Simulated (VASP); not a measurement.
A run of VASP 6.6.1:

File INCAR:

```
SYSTEM = HoSiI4
PREC = Accurate
ENCUT = 500
EDIFF = 1E-6
ISMEAR = 0
SIGMA = 0.1
LREAL = .False.
LASPH = .True.
NELM = 200
ALGO = Normal
ISIF = 2
LWAVE = .False.
LCHARG = .False.
GGA = PE
NBANDS = 30
GGA_COMPAT = .False.
LMAXMIX = 6
```

Contents of KPOINTS:

```
Automatic mesh
0
Gamma
  4 8 4
  0 0 0
```

Contents of POSCAR:

```
HoSiI4
1.0
    8.5800019289      0.0000000000     -1.2838101103
    0.0000000000      4.2968755660      0.0000000000
   -2.4787330606      0.0000000000      7.7101972606
Ho Si I
1 1 4
Direct
    0.5000000000      0.5000000000      0.5000000000
    0.0000000000      0.0000000000      1.0000000000
    0.2899719690      0.0000000000      0.5691593148
    0.7418686362      0.5000000000      0.9129662788
    0.2581313638      0.5000000000      0.0870337212
    0.7100280310      1.0000000000      0.4308406852
```

Potentials or basis: VASP PAW PBE potentials, release 64 (Ho_3, Si, I), 4f in core.

Launch:

```bash
$ cat potpaw_PBE.64/Ho_3/POTCAR potpaw_PBE.64/Si/POTCAR potpaw_PBE.64/I/POTCAR > POTCAR
$ mpirun -np 1 vasp_std > vasp.out
```

Hardware: 1 thread of Intel(R) Xeon(R) Platinum 8259CL CPU @ 2.50GHz (Skylake/Cascade Lake), with other jobs on the host.

Question: How long does it take, and how much memory?

Answer: Wall time 7.4 min on 1 thread of Intel(R) Xeon(R) Platinum 8259CL CPU @ 2.50GHz (Skylake/Cascade Lake) (shared host), peak memory 0.58 GiB. Counts: scf iterations 19, k points 50.
